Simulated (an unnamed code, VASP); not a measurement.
# Mg2ZnTe3: VASP beside the unnamed code

```
Mg Te Zn
1.0
    -2.04689    2.04689    8.71897
     2.04689   -2.04689    8.71897
     2.04689    2.04689   -8.71897
Mg Te Zn
2 3 1
Direct
  0.83367 0.83367 0.00000
  0.16633 0.16633 0.00000
  0.66435 0.66435 0.00000
  0.00000 0.00000 0.00000
  0.33565 0.33565 0.00000
  0.50000 0.50000 0.00000
```

Alike in both runs: task single point; functional PBE; k mesh 8 × 8 × 8; occupations fermi-dirac, width 0.02 eV; no spin polarisation.

|  | VASP | unnamed code |
| --- | --- | --- |
| version | VASP 6.6.1 | unnamed code |
| potentials or method | VASP PAW PBE potentials, release 64 (Mg, Te, Zn) | plane waves, PAW |
| plane-wave cutoff (eV) | 520 | 420 |
| valence electrons in the cell | 34 | 80 |

VASP gave:

* pressure (GPa): 3.3
* rms of the force components (eV/Å): 0.010

**Question.** What did the unnamed code give for the same quantities?

**Answer.** Pressure (GPa): 3.4; rms of the force components (eV/Å): 0.009.

VASP's potentials hold 34 valence electrons a cell and the unnamed code's 80, so a difference there can come from the potentials and not from the codes.

Spin-orbit coupling is off throughout.

How long it took:

- unnamed code: 13 s of wall time on 2 threads of an Arm Neoverse V1, started by `dft run input.yaml --threads 2 --pin off --max-ram 3686MiB --backend cpu --events-out ev --progress --plain --runs-dir out`.

Each run was timed once on a shared host, so it is rough. A time includes anything else that the run computed. The unnamed code was a development build. These times show the scale of the cost.
